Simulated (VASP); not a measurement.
# SrAgB (Amm2) in VASP: single point with PBE

Aim: the single point of SrAgB with PBE.

Program: VASP 6.6.1. These are calculated values, not measurements. Logs are shortened: lines on timing, memory, paths and dates and some standing lists are left out, and cuts for length are marked.

### Step 1. The cell of the first run

The structure is orthorhombic, space group Amm2 (No. 38). The conventional cell has a = 5.881 Å, b = 4.138 Å, c = 11.266 Å, α = 90.00°, β = 90.00°, γ = 90.00°. Sr (site symmetry mm2) has 5 Ag at 2.98 to 3.35 Å and 4 B at 3.24 Å within 3.9 Å. Within 4.2 Å of Sr (site symmetry mm2) lie 7 Ag at 3.01 to 3.80 Å and 6 B at 3.14 to 3.51 Å and 6 Sr at 4.14 to 4.17 Å. Within 3.1 Å of Ag (site symmetry mm2) lie 4 B at 2.36 Å and 3 Sr at 2.98 to 3.01 Å. Ag (site symmetry mm2) has 2 B at 2.35 Å and 2 Sr at 3.08 Å within 3.1 Å. Within 2.1 Å of B (site symmetry m) lie 1 B at 1.61 Å.

### Step 2. Single point, PBE

Input file INCAR:

```
SYSTEM = SrAgB
ALGO = Fast
EDIFF = 1E-7
ENCUT = 520
GGA = PE
ISIF = 2
ISMEAR = 0
LASPH = .TRUE.
LCHARG = .TRUE.
LELF = .TRUE.
LREAL = .FALSE.
LVHAR = .TRUE.
LWAVE = .FALSE.
NBANDS = 33
NELM = 80
PREC = Accurate
SIGMA = 0.1
```

Input file KPOINTS:

```
k-points
0
G
  6 10 10
  0 0 0
```

Input file POSCAR:

```
SrAgB
1.0
    5.8808475202      0.0000000000      0.0000000000
    0.0000000000      2.0687600917      5.6330732201
    0.0000000000     -2.0687600917      5.6330732201
Sr Ag B
2 2 2
Direct
    0.5000000000      0.6187190184      0.6187190184
    0.0000000000      0.9309778514      0.9309778514
    0.0000000000      0.6634589402      0.6634589402
    0.5000000000      0.3212908283      0.3212908283
    0.8631459694      0.2337764103      0.2337764103
    0.1368540306      0.2337764103      0.2337764103
```

Potentials or basis: VASP PAW PBE potentials, release 64 (Sr_sv, Ag, B).

The run is started by

```console
$ cat potpaw_PBE.64/Sr_sv/POTCAR potpaw_PBE.64/Ag/POTCAR potpaw_PBE.64/B/POTCAR > POTCAR
$ mpirun -np 1 vasp_std > vasp.out
```

OUTCAR:

```text
SYSTEM = SrAgB
   EDIFF = 1E-7
   ENCUT = 520
   GGA = PE
   ISIF = 2
   ISMEAR = 0
   LASPH = .TRUE.
   LREAL = .FALSE.
   NELM = 80
   PREC = Accurate

 ion  position               nearest neighbor table
   1  0.500  0.619  0.619-   3 2.98   3 2.98   4 3.08   4 3.08   5 3.24   6 3.24   6 3.24   5 3.24
                             4 3.35   2 4.17   2 4.17   2 4.17   2 4.17   2 4.58   2 4.58
   2  0.000  0.931  0.931-   3 3.01   5 3.14   6 3.14   5 3.14   6 3.14   3 3.34   3 3.34   5 3.51
                             6 3.51   4 3.80   4 3.80   4 3.80   4 3.80   1 4.17   1 4.17   1 4.17
   3  0.000  0.663  0.663-   5 2.36   6 2.36   5 2.36   6 2.36   1 2.98   1 2.98   2 3.01   2 3.34
                             2 3.34
   4  0.500  0.321  0.321-   5 2.35   6 2.35   1 3.08   1 3.08   1 3.35   2 3.80   2 3.80   2 3.80
                             2 3.80
   5  0.863  0.234  0.234-   6 1.61   4 2.35   3 2.36   3 2.36   2 3.14   2 3.14   1 3.24   1 3.24
                             2 3.51
   6  0.137  0.234  0.234-   5 1.61   4 2.35   3 2.36   3 2.36   2 3.14   2 3.14   1 3.24   1 3.24
                             2 3.51

  LATTYP: Found a base centered orthorhombic cell.
 ALAT       =     4.1375201834
 B/A-ratio  =     2.7229224127
 C/A-ratio  =     1.4213459414

  Lattice vectors:

 A1 = (   0.0000000000,   2.0687600917,  -5.6330732201)
 A2 = (   0.0000000000,   2.0687600917,   5.6330732201)
 A3 = (   5.8808475202,   0.0000000000,   0.0000000000)

Analysis of symmetry for initial positions (statically):
=====================================================================
 Subroutine PRICEL returns:
 Original cell was already a primitive cell.

 Routine SETGRP: Setting up the symmetry group for a
 base centered orthorhombic supercell.

 Subroutine GETGRP returns: Found  4 space group operations
 (whereof  4 operations were pure point group operations)
 out of a pool of  8 trial point group operations.

The static configuration has the point symmetry C_2v.

Analysis of symmetry for dynamics (positions and initial velocities):
=====================================================================
 Subroutine PRICEL returns:
 Original cell was already a primitive cell.

 Routine SETGRP: Setting up the symmetry group for a
 base centered orthorhombic supercell.

 Subroutine GETGRP returns: Found  4 space group operations
 (whereof  4 operations were pure point group operations)
 out of a pool of  8 trial point group operations.

The dynamic configuration has the point symmetry C_2v.

 Subroutine INISYM returns: Found  4 space group operations
 (whereof  4 operations are pure point group operations),
 and found     1 'primitive' translations

----------------------------------------------------------------------------------------

                                     Primitive cell

  volume of cell :     137.0646

  direct lattice vectors                    reciprocal lattice vectors
     5.880847520  0.000000000  0.000000000     0.170043518  0.000000000  0.000000000
     0.000000000  2.068760092  5.633073220     0.000000000  0.241690664  0.088761495
     0.000000000 -2.068760092  5.633073220     0.000000000 -0.241690664  0.088761495

  length of vectors
     5.880847520  6.000940111  6.000940111     0.170043518  0.257474232  0.257474232

  position of ions in fractional coordinates (direct lattice)
     0.500000000  0.618719018  0.618719018
     0.000000000  0.930977851  0.930977851
     0.000000000  0.663458940  0.663458940
     0.500000000  0.321290828  0.321290828
     0.863145969  0.233776410  0.233776410
     0.136854031  0.233776410  0.233776410

  ion indices of the primitive-cell ions
   primitive index   ion index
                 1           1
                 2           2
                 3           3
                 4           4
                 5           5
                 6           6

----------------------------------------------------------------------------------------

 KPOINTS: k-points

Automatic generation of k-mesh.
 Grid dimensions read from file:
 generate k-points for:    6   10   10

 Generating k-lattice:

  Cartesian coordinates                     Fractional coordinates (reciprocal lattice)
     0.028340586  0.000000000  0.000000000     0.166666667  0.000000000  0.000000000
     0.000000000  0.024169066  0.008876149     0.000000000  0.100000000  0.000000000
     0.000000000 -0.024169066  0.008876149     0.000000000  0.000000000  0.100000000

  Length of vectors
     0.028340586  0.025747423  0.025747423

  Shift w.r.t. Gamma in fractional coordinates (k-lattice)
     0.000000000  0.000000000  0.000000000

 Subroutine IBZKPT returns following result:
 ===========================================

 Found    124 irreducible k-points:

 Following reciprocal coordinates:
            Coordinates               Weight
  0.000000  0.000000  0.000000      1.000000
  0.166667  0.000000  0.000000      2.000000
  0.333333  0.000000  0.000000      2.000000
  0.500000  0.000000  0.000000      1.000000
  0.000000  0.100000  0.000000      4.000000
  0.166667  0.100000  0.000000      8.000000
[... 16 lines left out ...]
  0.333333  0.500000 -0.000000      4.000000
  0.500000  0.500000 -0.000000      2.000000
 [... further k-points ...]
   k-points           NKPTS =    124   k-points in BZ     NKDIM =    124   number of bands    NBANDS=     33
   number of dos      NEDOS =    301   number of ions     NIONS =      6
   total plane-waves  NPLWV = 110592
   dimension x,y,z NGX =    48 NGY =   48 NGZ =   48
   dimension x,y,z NGXF=    96 NGYF=   96 NGZF=   96
   ions per type =               2   2   2
   NGX,Y,Z   is equivalent  to a cutoff of  13.57, 13.30, 13.30 a.u.
   NGXF,Y,Z  is equivalent  to a cutoff of  27.14, 26.60, 26.60 a.u.
 SYSTEM =  SrAgB
   PREC   = accura    normal or accurate (medium, high low for compatibility)
   ISTART =      0    job   : 0-new  1-cont  2-samecut
   ICHARG =      2    charge: 1-file 2-atom 10-const
   ISPIN  =      1    spin polarized calculation?
   LNONCOLLINEAR =      F non collinear calculations
   LSORBIT =      F    spin-orbit coupling
   LASPH  =      T    aspherical Exc in radial PAW
   ENCUT  =  520.0 eV  38.22 Ry    6.18 a.u.  10.93 11.16 11.16*2*pi/ulx,y,z
   NELM   =     80;   NELMIN=  2; NELMDL= -5     # of ELM steps
   EDIFF  = 0.1E-06   stopping-criterion for ELM
   LREAL  =      F    real-space projection
   EDIFFG = 0.1E-05   stopping-criterion for IOM
   NSW    =      0    number of steps for IOM
   IBRION =     -1    ionic relax: 0-MD 1-quasi-New 2-CG
   NFREE  =      0    steps in history (QN), initial steepest desc. (CG)
   ISIF   =      2    stress and relaxation
   ISYM   =      2    0-nonsym 1-usesym 2-fastsym
   POTIM  = 0.5000    time-step for ionic-motion
   TEBEG  =    0.0;   TEEND  =   0.0 temperature during run
   PSTRESS=    0.0 pullay stress
   NELECT =      48.0000    total number of electrons
   NUPDOWN=      -1.0000    fix difference up-down
   EMIN   =  10.00;   EMAX   =-10.00  energy-range for DOS
   EFERMI =   0.00;   METHOD = LEGACY
   ISMEAR =     0;   SIGMA  =   0.10  broadening in eV -4-tet -1-fermi 0-gaus
   EFERMI_NEDOS =   21; number of points for ismear=-14 and -15
   IALGO  =     68    algorithm
   IMIX   =      4    mixing-type and parameters
     AMIX     =   0.40;   BMIX     =  1.00
     AMIX_MAG =   1.60;   BMIX_MAG =  1.00
  volume/ion in A,a.u.               =      22.84       154.16
  Fermi-wavevector in a.u.,A,eV,Ry     =   1.153932  2.180615 18.116951  1.331558
  Thomas-Fermi vector in A             =   2.290572
   LORBIT       =      0    0 simple, 1 ext, 2 COOP (PROOUT), +10 PAW based schemes
   GGA     = PE    functional components
   LHFCALC =     F    Hartree Fock is set to
   AEXX    =    0.0000 exact exchange contribution
   IVDW    =     0    specifies the selected vdW correction
   LEPSILON=     F    determine dielectric tensor
   LRPA    =     F    only Hartree local field effects (RPA)
 non-spin polarized calculation
 RMM-DIIS sequential band-by-band and
 Gauss-broadening in eV      SIGMA  =   0.10
  energy-cutoff  :      520.00
  volume of cell :      137.06
 maximum number of plane-waves:      3728
 NGX is ok and might be reduce to    48
   NGX = 21   NGY = 23   NGZ = 23

 number of electron      48.0000002 magnetization

 Free energy of the ion-electron system (eV)
  ---------------------------------------------------
  ext. energy  EPLUGINS =         0.00000000
  ---------------------------------------------------
  free energy    TOTEN  =       -21.31048423 eV

  energy without entropy =      -21.29799029  energy(sigma->0) =      -21.30423726

 E-fermi :   3.9933     XC(G=0):  -9.4793

 val. band max:        3.9772490648   @ k =   0.0000   0.3000   0.1000
 cond. band min:       4.0123347615   @ k =   0.3333  -0.3000   0.2000
 fundamental gap:      0.0350856967
 Fermi energy:         3.9933025642

 k-point     1 :       0.0000    0.0000    0.0000
  band No.  band energies     occupation
      1     -31.8259      2.00000
      2     -31.5534      2.00000
      3     -13.8972      2.00000
      4     -13.8695      2.00000
      5     -13.7739      2.00000
      6     -13.6506      2.00000
[... 25 lines left out ...]
     32       7.9209      0.00000
     33       9.3619      0.00000

 k-point     2 :       0.1667    0.0000    0.0000
  band No.  band energies     occupation
      1     -31.8258      2.00000
      2     -31.5533      2.00000
      3     -13.8947      2.00000
      4     -13.8688      2.00000
      5     -13.7735      2.00000
      6     -13.6627      2.00000
[... 25 lines left out ...]
     32       8.4564      0.00000
     33       8.6857      0.00000
[... 754 lines left out ...]
     32       8.7426      0.00000
     33       9.1159      0.00000

 k-point    24 :       0.5000    0.5000   -0.0000
  band No.  band energies     occupation
      1     -31.8179      2.00000
      2     -31.5451      2.00000
      3     -13.9446      2.00000
      4     -13.8743      2.00000
      5     -13.8483      2.00000
      6     -13.6754      2.00000
[... 25 lines left out ...]
     32       8.6191      0.00000
     33       8.9842      0.00000

 [... further k-points ...]

------------------------ aborting loop because EDIFF is reached ----------------------------------------

  FORCE on cell =-STRESS in cart. coord.  units (eV):
  Direction    XX          YY          ZZ          XY          YZ          ZX
  --------------------------------------------------------------------------------------
  -------------------------------------------------------------------------------------
  Total        0.1171545      0.0533489      0.0785656      0.0000000      0.0000000      0.0000000
  in kB        1.3694437      0.6236069      0.9183698      0.0000000      0.0000000      0.0000000
  external PRESSURE =       0.9704734 kB  Pullay stress =       0.0000000 kB

 VOLUME and BASIS-vectors are now :
 -----------------------------------------------------------------------------
  energy-cutoff  :      520.00
  volume of cell :      137.06
      direct lattice vectors                 reciprocal lattice vectors
     5.880847520  0.000000000  0.000000000     0.170043518  0.000000000  0.000000000
     0.000000000  2.068760092  5.633073220     0.000000000  0.241690664  0.088761495
     0.000000000 -2.068760092  5.633073220     0.000000000 -0.241690664  0.088761495

 POSITION                                       TOTAL-FORCE (eV/Angst)
 -----------------------------------------------------------------------------------
      2.94042      0.00000      6.97058         0.000000      0.000000     -0.008593
      0.00000      0.00000     10.48853         0.000000      0.000000      0.006898
      0.00000      0.00000      7.47463         0.000000      0.000000      0.001757
      2.94042      0.00000      3.61971         0.000000      0.000000      0.009377
      5.07603      0.00000      2.63376        -0.014513      0.000000     -0.004719
      0.80482      0.00000      2.63376         0.014513      0.000000     -0.004719
 -----------------------------------------------------------------------------------
    total drift:                                0.000000      0.000000     -0.000307

  FREE ENERGIE OF THE ION-ELECTRON SYSTEM (eV)
  ---------------------------------------------------
  free  energy   TOTEN  =       -21.3104842264 eV

  energy  without entropy=      -21.2979902874  energy(sigma->0) =      -21.30423726
```

Wall time 31 min (1 thread of Intel Xeon 8481C, shared host); peak memory 0.7 GiB.

Results:

```
Free energy            : -21.3105 eV
Pressure               : 0.1 GPa
Largest force          : 0.015 eV/Å
Band gap on the k mesh : zero (bands 24 and 25 overlap by 0.49 eV)
```

Forces on the atoms (eV/Å):
```
Sr   0.000  0.000 -0.009
Sr   0.000  0.000  0.007
Ag   0.000  0.000  0.002
Ag   0.000  0.000  0.009
B   -0.015  0.000 -0.005
B    0.015  0.000 -0.005
```

Levels at points of the mesh, in eV from the Fermi level:
```csv
k point,band 22,band 23,band 24,band 25,band 26,band 27
"(0.00, 0.00, 0.00)",-2.26,-1.15,-0.60,1.29,1.38,1.77
"(0.50, 0.00, 0.00)",-1.11,-0.96,-0.76,0.35,0.91,1.71
"(0.00, 0.50, 0.00)",-2.06,-1.47,-0.43,0.43,0.83,1.06
"(0.50, 0.50, 0.00)",-1.78,-1.14,-0.72,0.31,0.35,0.92
"(0.00, 0.50, 0.50)",-2.81,-0.81,-0.30,0.99,1.65,2.74
"(0.50, 0.50, 0.50)",-1.67,-0.78,-0.63,1.48,2.08,2.14
```

The gap in the log of VASP goes by the Fermi energy; the results here count the filled bands.